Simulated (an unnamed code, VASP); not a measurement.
# Na2Y in VASP and in the unnamed code

Contents of INCAR:

```
ALGO = Fast
EDIFF = 1E-6
ENCUT = 520
GGA = PE
ISIF = 2
ISMEAR = 0
LASPH = T
LCHARG = T
LELF = T
LREAL = F
LVHAR = T
LWAVE = F
NBANDS = 34
NELM = 80
PREC = Accurate
SIGMA = 0.1
```

The input KPOINTS:

```
k-points
0
Gamma
  4 4 4
```

Contents of POSCAR:

```
Na2Y
1.0
   -3.4620447670      3.4620447670      2.8818100703
    3.4620447670     -3.4620447670      2.8818100703
    3.4620447670      3.4620447670     -2.8818100703
Na Y
4 2
Direct
    0.6670000000      0.1670000000      0.8340000000
    0.1670000000      0.3330000000      0.5000000000
    0.3330000000      0.8330000000      0.1660000000
    0.8330000000      0.6670000000      0.5000000000
    0.2500000000      0.2500000000      0.0000000000
    0.7500000000      0.7500000000      0.0000000000
```

Input for the unnamed code:

```yaml
crystal:
  lattice:
    - [-3.462044767, 3.462044767, 2.8818100703]
    - [3.462044767, -3.462044767, 2.8818100703]
    - [3.462044767, 3.462044767, -2.8818100703]
  atoms:
    - { symbol: Na, position: [0.667, 0.167, 0.834] }
    - { symbol: Na, position: [0.167, 0.333, 0.5] }
    - { symbol: Na, position: [0.333, 0.833, 0.166] }
    - { symbol: Na, position: [0.833, 0.667, 0.5] }
    - { symbol: "Y", position: [0.25, 0.25, 0.0] }
    - { symbol: "Y", position: [0.75, 0.75, 0.0] }
basis:
  ecutwfc: 420
kpoints:
  mp_grid: { grid: [4, 4, 4] }
hamiltonian:
  xc: pbe
scf:
  occupations: { method: gaussian, width: 0.1 }
  lower_state_search: "off"
output:
  forces: true
  stress: true
  eigenvalues: true
```

Alike in both runs: task single point; functional PBE; k mesh 4 × 4 × 4; occupations gaussian, width 0.1 eV; no spin polarisation.

```csv
,VASP,unnamed code
version,VASP 6.6.1,unnamed code
potentials or method,"VASP PAW PBE potentials, release 64 (Na_pv, Y_sv)","scalar-relativistic, plane waves, PAW"
plane-wave cutoff (eV),520,420
valence electrons in the cell,50,58
```

The unnamed code gave:

```
gap on the k mesh at the Fermi level (eV)                     : none
pressure (GPa)                                                : 15.9
traceless stress, the component that is largest in VASP (GPa) : 0.37
rms of the force components (eV/Å)                            : 0.534
```

What did VASP give for the same quantities?

gap on the k mesh at the Fermi level (eV): none; pressure (GPa): 16.0; traceless stress, the component that is largest in VASP (GPa): 0.41; rms of the force components (eV/Å): 0.534.

Atom by atom the forces differ by 0.000 eV/Å (rms over components). A gap of «none» marks a metal or a gap that the smearing closes. VASP's potentials hold 50 valence electrons a cell and the unnamed code's 58, so a difference there can come from the potentials and not from the codes.

How long it took:

- unnamed code: 1.2 s of wall time on 1 thread of an AMD EPYC 9B45 (Zen 5), started by `dft run input.yaml --threads 1 --pin off --max-ram 2560MiB --backend cpu --events-out ev --progress --plain --runs-dir out`.

Each time is that of a single run on a shared host, so it is rough. A run may also have computed things that aren't shown. The unnamed code was a development build.
